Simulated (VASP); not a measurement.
# Co (P6_3/mmc) in VASP: further runs, part 2 of 2

VASP 6.6.1. The steps go on from the part before.

## Step 3: Single point, PBE, collinear spin, ferromagnetic start (12.66 Å³/atom)

Input file INCAR:

```
SYSTEM = Co
ALGO     = Normal         ! electronic algorithm
EDIFF    = 1E-6           ! SCF threshold, eV
ENCUT    = 520            ! plane-wave cutoff, eV
GGA      = PE             ! functional
ISIF     = 2              ! what is computed and relaxed
ISMEAR   = 0              ! smearing method
ISPIN    = 2              ! spin polarisation
LASPH    = .True.         ! aspherical terms in the spheres
LCHARG   = .False.        ! write CHGCAR
LMAXMIX  = 4              ! l up to which the mixer works
LORBIT   = 11             ! projections on sites
LREAL    = .False.        ! projectors in reciprocal space
LWAVE    = .False.        ! write WAVECAR
MAGMOM   = 1.375 1.375    ! initial moments
NBANDS   = 20             ! bands
NELM     = 150            ! most SCF steps
NUPDOWN  = 2.75           ! fixed moment
PREC     = Accurate       ! precision mode
SIGMA    = 0.15           ! smearing width, eV
```

Input file KPOINTS:

```
k-points
0
Gamma
  24 24 12
  0 0 0
```

Input file POSCAR:

```
Co
1.0
    2.6247115852      0.0000000000      0.0000000000
   -1.3123557926      2.2730669104      0.0000000000
    0.0000000000      0.0000000000      4.2449521042
Co
2
Direct
    0.6666666667      0.3333333333      0.2500000000
    0.3333333333      0.6666666667      0.7500000000
```

Potentials or basis: VASP PAW PBE potentials, release 64 (Co).

On the command line:

```sh
$ cat potpaw_PBE.64/Co/POTCAR > POTCAR
$ mpirun -np 1 vasp_std > vasp.out
```

OUTCAR:

```text
SYSTEM = Co
   EDIFF = 1E-6
   ENCUT = 520
   GGA = PE
   ISIF = 2
   ISMEAR = 0
   ISPIN = 2
   LASPH = .True.
   LORBIT = 11
   LREAL = .False.
   NELM = 150
   NUPDOWN = 2.75
   PREC = Accurate

 ion  position               nearest neighbor table
   1  0.667  0.333  0.250-   2 2.61   2 2.61   2 2.61   2 2.61   2 2.61   2 2.61
   2  0.333  0.667  0.750-   1 2.61   1 2.61   1 2.61   1 2.61   1 2.61   1 2.61

  LATTYP: Found a hexagonal cell.
 ALAT       =     2.6247115852
 C/A-ratio  =     1.6173023079

  Lattice vectors:

 A1 = (   2.6247115852,   0.0000000000,   0.0000000000)
 A2 = (  -1.3123557926,   2.2730669104,   0.0000000000)
 A3 = (   0.0000000000,   0.0000000000,   4.2449521042)

Analysis of symmetry for initial positions (statically):
=====================================================================
 Subroutine PRICEL returns:
 Original cell was already a primitive cell.

 Routine SETGRP: Setting up the symmetry group for a
 hexagonal supercell.

 Subroutine GETGRP returns: Found 24 space group operations
 (whereof 12 operations were pure point group operations)
 out of a pool of 24 trial point group operations.

The static configuration has the point symmetry D_3d.
 The point group associated with its full space group is D_6h.

Analysis of symmetry for dynamics (positions and initial velocities):
=====================================================================
 Subroutine PRICEL returns:
 Original cell was already a primitive cell.

 Routine SETGRP: Setting up the symmetry group for a
 hexagonal supercell.

 Subroutine GETGRP returns: Found 24 space group operations
 (whereof 12 operations were pure point group operations)
 out of a pool of 24 trial point group operations.

The dynamic configuration has the point symmetry D_3d.
 The point group associated with its full space group is D_6h.

Analysis of structural, dynamic, and magnetic symmetry:
=====================================================================
 Subroutine PRICEL returns:
 Original cell was already a primitive cell.

 Routine SETGRP: Setting up the symmetry group for a
 hexagonal supercell.

 Subroutine GETGRP returns: Found 24 space group operations
 (whereof 12 operations were pure point group operations)
 out of a pool of 24 trial point group operations.

The overall configuration has the point symmetry D_3d.
 The point group associated with its full space group is D_6h.

 Subroutine INISYM returns: Found 24 space group operations
 (whereof 12 operations are pure point group operations),
 and found     1 'primitive' translations

----------------------------------------------------------------------------------------

                                     Primitive cell

  volume of cell :      25.3260

  direct lattice vectors                    reciprocal lattice vectors
     2.624711585  0.000000000  0.000000000     0.380994242  0.219967128  0.000000000
    -1.312355793  2.273066910  0.000000000     0.000000000  0.439934256  0.000000000
     0.000000000  0.000000000  4.244952104     0.000000000  0.000000000  0.235573918

  length of vectors
     2.624711585  2.624711585  4.244952104     0.439934256  0.439934256  0.235573918

  position of ions in fractional coordinates (direct lattice)
     0.666666667  0.333333333  0.250000000
     0.333333333  0.666666667  0.750000000

  ion indices of the primitive-cell ions
   primitive index   ion index
                 1           1
                 2           2

[... 67 lines left out ...]
   LSORBIT =      F    spin-orbit coupling
   LASPH  =      T    aspherical Exc in radial PAW
   ENCUT  =  520.0 eV  38.22 Ry    6.18 a.u.   4.88  4.88  7.89*2*pi/ulx,y,z
   NELM   =    150;   NELMIN=  2; NELMDL= -5     # of ELM steps
   EDIFF  = 0.1E-05   stopping-criterion for ELM
   LREAL  =      F    real-space projection
   EDIFFG = 0.1E-04   stopping-criterion for IOM
   NSW    =      0    number of steps for IOM
   IBRION =     -1    ionic relax: 0-MD 1-quasi-New 2-CG
   NFREE  =      0    steps in history (QN), initial steepest desc. (CG)
   ISIF   =      2    stress and relaxation
   ISYM   =      2    0-nonsym 1-usesym 2-fastsym
   POTIM  = 0.5000    time-step for ionic-motion
   TEBEG  =    0.0;   TEEND  =   0.0 temperature during run
   PSTRESS=    0.0 pullay stress
   NELECT =      18.0000    total number of electrons
   NUPDOWN=       2.7500    fix difference up-down
   EMIN   =  10.00;   EMAX   =-10.00  energy-range for DOS
   EFERMI =   0.00;   METHOD = LEGACY
   ISMEAR =     0;   SIGMA  =   0.15  broadening in eV -4-tet -1-fermi 0-gaus
   EFERMI_NEDOS =   21; number of points for ismear=-14 and -15
   IALGO  =     38    algorithm
   IMIX   =      4    mixing-type and parameters
     AMIX     =   0.40;   BMIX     =  1.00
     AMIX_MAG =   1.60;   BMIX_MAG =  1.00
  volume/ion in A,a.u.               =      12.66        85.45
  Fermi-wavevector in a.u.,A,eV,Ry     =   1.460977  2.760847 29.041018  2.134455
  Thomas-Fermi vector in A             =   2.577363
   LORBIT       =     11    0 simple, 1 ext, 2 COOP (PROOUT), +10 PAW based schemes
   GGA     = PE    functional components
   LHFCALC =     F    Hartree Fock is set to
   AEXX    =    0.0000 exact exchange contribution
   IVDW    =     0    specifies the selected vdW correction
   LEPSILON=     F    determine dielectric tensor
   LRPA    =     F    only Hartree local field effects (RPA)
 spin polarized calculation
 Gauss-broadening in eV      SIGMA  =   0.15
  energy-cutoff  :      520.00
  volume of cell :       25.33
 maximum number of plane-waves:       705
 NGX is ok and might be reduce to    20

 number of electron      17.9999985 magnetization       2.7499996

 Free energy of the ion-electron system (eV)
  ---------------------------------------------------
  ext. energy  EPLUGINS =         0.00000000
  ---------------------------------------------------
  free energy    TOTEN  =       -13.63962125 eV

  energy without entropy =      -13.60145809  energy(sigma->0) =      -13.62053967

 E-fermi :   8.2927     XC(G=0): -12.5189

 val. band max:        8.2926493538   @ k =   0.2083   0.0000   0.2500
 cond. band min:       7.6586259595   @ k =   0.2917   0.0833   0.3333
 fundamental gap:     -0.6340233943
 Fermi energy:         7.6544045950

 spin component 1

 k-point     1 :       0.0000    0.0000    0.0000
  band No.  band energies     occupation
      1       0.2419      1.00000
      2       3.8668      1.00000
      3       5.9543      1.00000
      4       5.9813      1.00000
      5       5.9813      1.00000
      6       6.2232      1.00000
[... 541 lines left out ...]
     19      28.6932      0.00000
     20      30.1126      0.00000

 [... further k-points ...]

 spin component 2

 k-point     1 :       0.0000    0.0000    0.0000
  band No.  band energies     occupation
      1       0.1362      1.00000
      2       4.6666      1.00000
      3       7.3883      1.00000
      4       7.4100      1.00000
      5       7.4100      1.00000
      6       7.6958      1.00000
[... 541 lines left out ...]
     19      28.4782      0.00000
     20      30.2991      0.00000

 [... further k-points ...]

------------------------ aborting loop because EDIFF is reached ----------------------------------------

  FORCE on cell =-STRESS in cart. coord.  units (eV):
  Direction    XX          YY          ZZ          XY          YZ          ZX
  --------------------------------------------------------------------------------------
  -------------------------------------------------------------------------------------
  Total       -4.0347891     -4.0347891     -4.2621672      0.0000000     -0.0000000      0.0000000
  in kB     -255.2494542   -255.2494542   -269.6338805      0.0000000     -0.0000000      0.0000000
  external PRESSURE =    -260.0442629 kB  Pullay stress =       0.0000000 kB

 VOLUME and BASIS-vectors are now :
 -----------------------------------------------------------------------------
  energy-cutoff  :      520.00
  volume of cell :       25.33
      direct lattice vectors                 reciprocal lattice vectors
     2.624711585  0.000000000  0.000000000     0.380994242  0.219967128  0.000000000
    -1.312355793  2.273066910  0.000000000     0.000000000  0.439934256  0.000000000
     0.000000000  0.000000000  4.244952104     0.000000000  0.000000000  0.235573918

 POSITION                                       TOTAL-FORCE (eV/Angst)
 -----------------------------------------------------------------------------------
      1.31236      0.75769      1.06124         0.000000     -0.000000      0.000000
     -0.00000      1.51538      3.18371        -0.000000      0.000000      0.000000
 -----------------------------------------------------------------------------------
    total drift:                               -0.000000      0.000000     -0.000000

  FREE ENERGIE OF THE ION-ELECTRON SYSTEM (eV)
  ---------------------------------------------------
  free  energy   TOTEN  =       -13.6396212484 eV

  energy  without entropy=      -13.6014580913  energy(sigma->0) =      -13.62053967

 total charge

# of ion       s       p       d       tot
------------------------------------------
    1        0.422   0.394   7.203   8.019
    2        0.422   0.394   7.203   8.019
--------------------------------------------------
tot          0.845   0.787  14.406  16.038

 magnetization (x)

# of ion       s       p       d       tot
------------------------------------------
    1       -0.020  -0.057   1.511   1.434
    2       -0.020  -0.057   1.511   1.434
--------------------------------------------------
tot         -0.039  -0.114   3.023   2.869
```

It took 6.1 min on 1 thread of Intel Xeon 8481C, shared host; peak memory 0.39 GiB.

What came out:

- Free energy: -13.6396 eV
- Pressure: -26.0 GPa
- Net moment: 2.75 μB per cell
- Site moments: Co +1.43 μB
- Valence electrons inside the program's atomic spheres: Co 8.02

Stress tensor (GPa, compression positive):
```
-25.52   0.00   0.00
  0.00 -25.52   0.00
  0.00   0.00 -26.96
```

Caveat: the cell stands under tension; the total moment is fixed, so each spin has its own Fermi level and the state may be an excited one.

## Step 4: Single point, PBE, collinear spin, ferromagnetic start (13.57 Å³/atom)

This run uses another cell than the first one, of 13.57 Å³/atom.

Input file INCAR:

```
PREC = Accurate
ENCUT = 520
EDIFF = 1E-6
ISMEAR = 0
SIGMA = 0.15
LREAL = F
LASPH = T
NELM = 150
ALGO = Normal
ISIF = 2
LWAVE = F
LCHARG = F
ISPIN = 2
MAGMOM = 1.925 1.925
LORBIT = 11
NUPDOWN = 3.85
LMAXMIX = 4
GGA = PE
NBANDS = 20
```

Input file KPOINTS:

```
regular mesh
0
Gamma
  24 24 12
```

Input file POSCAR:

```
Co
1.0
    2.6858061516      0.0000000000      0.0000000000
   -1.3429030758      2.3259763569      0.0000000000
    0.0000000000      0.0000000000      4.3437604874
Co
2
Direct
    0.6666666667      0.3333333333      0.2500000000
    0.3333333333      0.6666666667      0.7500000000
```

Potentials or basis: VASP PAW PBE potentials, release 64 (Co).

On the command line:

```sh
$ cat potpaw_PBE.64/Co/POTCAR > POTCAR
$ mpirun -np 1 vasp_std > vasp.out
```

OUTCAR:

```text
PREC = Accurate
   ENCUT = 520
   EDIFF = 1E-6
   ISMEAR = 0
   LREAL = F
   LASPH = T
   NELM = 150
   ISIF = 2
   ISPIN = 2
   LORBIT = 11
   NUPDOWN = 3.85
   GGA = PE

 ion  position               nearest neighbor table
   1  0.667  0.333  0.250-   2 2.67   2 2.67   2 2.67   2 2.67   2 2.67   2 2.67
   2  0.333  0.667  0.750-   1 2.67   1 2.67   1 2.67   1 2.67   1 2.67   1 2.67

  LATTYP: Found a hexagonal cell.
 ALAT       =     2.6858061516
 C/A-ratio  =     1.6173023078

  Lattice vectors:
[... 1323 lines left out ...]
  in kB     -260.6030251   -260.6030251   -247.9960424      0.0000000     -0.0000000      0.0000000
  external PRESSURE =    -256.4006975 kB  Pullay stress =       0.0000000 kB

 VOLUME and BASIS-vectors are now :
 -----------------------------------------------------------------------------
  energy-cutoff  :      520.00
  volume of cell :       27.14
      direct lattice vectors                 reciprocal lattice vectors
     2.685806152  0.000000000  0.000000000     0.372327690  0.214963492  0.000000000
    -1.342903076  2.325976357  0.000000000     0.000000000  0.429926984  0.000000000
     0.000000000  0.000000000  4.343760487     0.000000000  0.000000000  0.230215272

 POSITION                                       TOTAL-FORCE (eV/Angst)
 -----------------------------------------------------------------------------------
      1.34290      0.77533      1.08594        -0.000000     -0.000000      0.000000
     -0.00000      1.55065      3.25782         0.000000      0.000000      0.000000
 -----------------------------------------------------------------------------------
    total drift:                               -0.000000      0.000000     -0.000000

  FREE ENERGIE OF THE ION-ELECTRON SYSTEM (eV)
  ---------------------------------------------------
  free  energy   TOTEN  =       -13.4446675672 eV

  energy  without entropy=      -13.4155171097  energy(sigma->0) =      -13.43009234

 total charge

# of ion       s       p       d       tot
------------------------------------------
    1        0.417   0.368   7.129   7.914
    2        0.417   0.368   7.129   7.914
--------------------------------------------------
tot          0.834   0.735  14.258  15.827

 magnetization (x)

# of ion       s       p       d       tot
------------------------------------------
    1       -0.002  -0.030   1.998   1.965
    2       -0.002  -0.030   1.998   1.965
--------------------------------------------------
tot         -0.004  -0.060   3.995   3.931
```

OSZICAR:

```text
N       E                     dE             d eps       ncg     rms          rms(c)
DAV:   1     0.870194369812E+02    0.87019E+02   -0.78611E+03 35100   0.112E+03
DAV:   2    -0.112399548905E+02   -0.98259E+02   -0.90158E+02 34564   0.211E+02
DAV:   3    -0.155240678044E+02   -0.42841E+01   -0.41002E+01 38932   0.543E+01
DAV:   4    -0.155884369115E+02   -0.64369E-01   -0.64321E-01 42072   0.583E+00
DAV:   5    -0.155903323837E+02   -0.18955E-02   -0.18954E-02 39584   0.947E-01    0.133E+01
DAV:   6    -0.142206552566E+02    0.13697E+01   -0.11231E+01 37952   0.624E+01    0.104E+01
DAV:   7    -0.134622737662E+02    0.75838E+00   -0.19086E+00 38084   0.244E+01    0.393E+00
DAV:   8    -0.134579537629E+02    0.43200E-02   -0.22687E-02 41232   0.118E+00    0.140E+00
DAV:   9    -0.134460080891E+02    0.11946E-01   -0.28498E-03 49044   0.739E-01    0.417E-01
DAV:  10    -0.134447085823E+02    0.12995E-02   -0.16218E-03 43560   0.503E-01    0.174E-01
DAV:  11    -0.134446619515E+02    0.46631E-04   -0.18512E-04 44824   0.194E-01    0.728E-02
DAV:  12    -0.134446641929E+02   -0.22414E-05   -0.50610E-06 42832   0.199E-02    0.486E-02
DAV:  13    -0.134446675703E+02   -0.33775E-05   -0.36657E-06 34804   0.200E-02    0.207E-03
DAV:  14    -0.134446675672E+02    0.31318E-08   -0.39736E-07 19300   0.607E-03
   1 F= -.13444668E+02 E0= -.13430092E+02  d E =-.291505E-01  mag=     3.8500
```

stdout:

```text
POSCAR found type information on POSCAR Co
 POSCAR found :  1 types and       2 ions
 scaLAPACK will be used
 LDA part: xc-table for (Slater+PW92), standard interpolation
 POSCAR, INCAR and KPOINTS ok, starting setup
 FFT: planning ... GRIDC
 FFT: planning ... GRID_SOFT
 FFT: planning ... GRID
 WAVECAR not read
 entering main loop
```

Run time: 10 min. Hardware: 1 thread of Intel Xeon 8481C, shared host; peak memory 0.4 GiB.

What came out:

```yaml
Free_energy: -13.4447 eV
Pressure: -25.6 GPa
Net_moment: 3.85 μB per cell
Site_moments: Co +1.97 μB
Valence_electrons_inside_the_program's_atomic_spheres: Co 7.91
```

Caveat: the cell stands under tension; the total moment is fixed, so each spin has its own Fermi level and the state may be an excited one.

## Step 5: The runs side by side

| fixed moment (μB) | cell | pressure (GPa) | moment (μB) |
| --- | --- | --- | --- |
| 2.2 | a = 2.625, b = 2.625, c = 4.245 Å, angles 90.0, 90.0, 120.0°, 2 atoms | -28.0 | 2.20 |
| 2.75 | a = 2.625, b = 2.625, c = 4.245 Å, angles 90.0, 90.0, 120.0°, 2 atoms | -26.0 | 2.75 |
| 3.85 | a = 2.686, b = 2.686, c = 4.344 Å, angles 90.0, 90.0, 120.0°, 2 atoms | -25.6 | 3.85 |

Alike in all rows: task single point; level PBE; potentials or basis VASP PAW PBE potentials, release 64 (Co); spin collinear, ferromagnetic start; k mesh 24 × 24 × 12; cutoff (eV) 520; smearing gaussian 0.15 eV.

Caveats: the cell stands under tension; the total moment is fixed, so each spin has its own Fermi level and the state may be an excited one.

Total energies depend on the potentials used, so only differences within one code and one set of settings carry meaning.
